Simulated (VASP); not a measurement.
MgS:

```
Mg S
1.0
     0.00000    2.60000    2.60000
     2.60000    0.00000    2.60000
     2.60000    2.60000    0.00000
Mg S
1 1
Cartesian
  0.0000 0.0000 0.0000
  2.6000 2.6000 2.6000
```

- Program: VASP 6.6.1
- Task: relaxation of cell and atoms
- Functional: LDA
- Potentials or basis: VASP PAW LDA potentials, release 64 (Mg, S)
- Cutoff: 600 eV
- k mesh: 6 × 6 × 6
- Occupations: gaussian, width 0.02 eV
- Spin: no spin polarisation

At the start: pressure -3.7 GPa; volume 17.58 Å³/atom.

Q: How do energy, volume and symmetry change on relaxing?

A: Over 3 steps the energy falls by 9.7 meV/atom and the volume is 16.76 Å³/atom (-4.6 %); space group Fm-3m (No. 225, to 0.1 Å) before and after.

The path:
| step | energy change (eV) | largest force (eV/Å) | pressure (GPa) | volume (Å³) |
| --- | --- | --- | --- | --- |
| 1 | 0.0000 | 0.0000 | -3.66 | 35.15 |
| 2 | -0.0182 | 0.0000 | 0.99 | 33.15 |
| 3 | -0.0193 | 0.0000 | 0.00 | 33.52 |

Final structure:
```
Mg S
1.0
     0.00000    2.55921    2.55921
     2.55921    0.00000    2.55921
     2.55921    2.55921    0.00000
Mg S
1 1
Direct
  0.00000 0.00000 0.00000
  0.50000 0.50000 0.50000
```

Time and hardware: the LDA cell relaxation behind this (2 atoms in its input) took 10 s of wall time on one MPI rank of Intel Xeon 8481C. Command: `mpirun -np 1 vasp_std > vasp.out`. The host was shared with other jobs.
